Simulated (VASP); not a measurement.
**BaH2: single point with PBE**

BaH2:

```xyz
3
Lattice="3.2758 0.0000 0.0000 -1.6379 2.8369 0.0000 0.0000 0.0000 2.9733" Properties=species:S:1:pos:R:3 pbc="T T T"
Ba    0.0000    0.0000    0.0000
H     0.0000    1.8913    1.4866
H     1.6379    0.9456    1.4866
```

```yaml
Program: VASP 6.6.1
Task: single point
Functional: PBE
Potentials_or_basis: VASP PAW PBE potentials, release 64 (Ba_sv, H)
Cutoff: 500 eV
k_mesh: 15 × 15 × 14
Occupations: gaussian, width 0.1 eV
Spin: no spin polarisation
Dipole_correction: no
Further_INCAR_settings: ALGO = Normal; EDIFF = 1e-06; NBANDS = 13
```

```yaml
Pressure: 53.9 GPa
Band_gap_on_the_k_mesh: zero (bands 6 and 7 overlap by 2.04 eV)
```

Stress tensor (GPa, compression positive):
```
53.56  0.00  0.00
 0.00 53.56  0.00
 0.00  0.00 54.60
```

Levels at points of the mesh, in eV from the Fermi level:
```
           k point  band 3  band 4  band 5  band 6  band 7  band 8  band 9  band 10
(0.00, 0.00, 0.00)  -12.14  -11.68   -7.28   -1.20    0.42    1.60    1.60    10.63
(0.00, 0.00, 0.50)  -11.43  -11.43   -3.39    0.42    2.01    3.61    3.61     3.82
```

Run time: 57 s on 1 thread of Intel(R) Xeon(R) Processor (Emerald Rapids) (shared host), peak memory 0.2 GiB.

Caveat: the cell stands under pressure; spin-orbit coupling is left out, which moves the levels of the heavy elements.
